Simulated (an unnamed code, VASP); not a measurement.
**One calculation of Sn, two programs**

```xyz
1
Lattice="-1.9231 1.9231 1.8662 1.9231 -1.9231 1.8662 1.9231 1.9231 -1.8662" Properties=species:S:1:pos:R:3 pbc="T T T"
Sn    0.0000    0.0000    0.0000
```

Change from the starting cell: strain +0.015 along x and y, -0.015 along z, atoms carried along.

Alike in both runs: task single point; functional PBEsol; k mesh 18 × 18 × 18; occupations gaussian, width 0.15 eV; no spin polarisation.

|  | VASP | unnamed code |
| --- | --- | --- |
| version | VASP 6.6.1 | unnamed code |
| potentials or method | VASP PAW PBE potentials, release 64 (Sn_d) | scalar-relativistic, plane waves, PAW |
| plane-wave cutoff (eV) | 520 | 420 |
| valence electrons in the cell | 14 | 14 |

```tsv
	VASP	unnamed code	unnamed code less VASP
gap on the k mesh at the Fermi level (eV)	none	none	-
pressure (GPa)	-2.6	-2.6	-0.02
traceless stress, the component that is largest in VASP (GPa)	-0.51	-0.51	-0.002
```

VASP's potentials were made for PBE, not for PBEsol. A gap of «none» marks a metal or a gap that the smearing closes. With one functional, cell and mesh, what is left measures potentials, basis and numerics.

Time and hardware:

- unnamed code: 16 s of wall time on 1 thread of an Intel Xeon at 2.5 GHz (Skylake/Cascade Lake), started by `dft run input.yaml --threads 1 --pin off --max-ram 2560MiB --backend cpu --events-out ev --progress --plain --runs-dir out`.

Each run was timed once on a shared host, so it is rough. A run may also have computed things that aren't shown. The unnamed code was a development build.
